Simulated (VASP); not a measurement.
Wanted: the native input for a VASP 6.6.1 run.

* Task: single point
* Functional: r2SCAN
* Potentials or basis: VASP PAW PBE potentials, release 64 (Mo_sv, S)
* Cutoff: 520 eV
* k mesh: 12 × 12 × 1
* Occupations: gaussian, width 0.01 eV
* Spin: no spin polarisation
* Dipole correction: yes
* Further INCAR settings: ALGO = Normal; EDIFF = 1e-06; NBANDS = 20

Slab: MoS2, a slab with vacuum.

```
CELL_PARAMETERS angstrom
3.24756 0.00000 0.00000
-1.62378 2.81247 0.00000
0.00000 0.00000 30.57252
ATOMIC_POSITIONS crystal
Mo 0.33333 0.66667 0.29438
S 0.66667 0.33333 0.34452
S 0.66667 0.33333 0.24425
```

This cell differs from its parent crystal: strain +2.0%.

The input as run:

POSCAR

```
MoS2
1.0
    3.2475559073      0.0000000000      0.0000000000
   -1.6237779536      2.8124659159      0.0000000000
    0.0000000000      0.0000000000     30.5725179208
Mo S
1 2
Direct
    0.3333333333      0.6666666667      0.2943820337
    0.6666666667      0.3333333333      0.3445156603
    0.6666666667      0.3333333333      0.2442484070
```

INCAR.step1

```
PREC = Accurate ; ENCUT = 520
ISMEAR = 0 ; SIGMA = 0.01
LREAL = False ; LASPH = True
NELM = 60 ; LDIPOL = True
IDIPOL = 3 ; DIPOL = 0.5 0.5 0.294
NBANDS = 20 ; GGA = PE
ALGO = Normal ; EDIFF = 1E-4
LWAVE = True ; LCHARG = False
```

INCAR.step2

```
PREC = Accurate ; ENCUT = 520
EDIFF = 1E-6 ; ISMEAR = 0
SIGMA = 0.01 ; LREAL = False
LASPH = True ; NELM = 60
ALGO = Normal ; ISIF = 2
LWAVE = False ; LCHARG = False
LDIPOL = True ; IDIPOL = 3
DIPOL = 0.5 0.5 0.294 ; METAGGA = R2SCAN
LMIXTAU = True ; NBANDS = 20
ISTART = 1
```

KPOINTS

```
Automatic mesh
0
Gamma
  12 12 1
```

Potentials or basis: VASP PAW PBE potentials, release 64 (Mo_sv, S).

Launch:

```bash
$ cat potpaw_PBE.64/Mo_sv/POTCAR potpaw_PBE.64/S/POTCAR > POTCAR
$ cp INCAR.step1 INCAR
$ mpirun -np 1 vasp_std > vasp.out
$ cp INCAR.step2 INCAR
$ mpirun -np 1 vasp_std > vasp.out
```

It gave:

```
Largest force          : 0.004 eV/Å
Band gap on the k mesh : 1.22 eV, indirect (least direct gap 1.55 eV)
```

Caveat: the cell differs from its parent crystal (strain +2.0%); the PAW data sets were made with another functional, which shifts forces and pressure a little.

Wall time 9.2 min on 1 thread of Intel(R) Xeon(R) Platinum 8488C (Sapphire Rapids), on a shared host, peak memory 0.43 GiB.
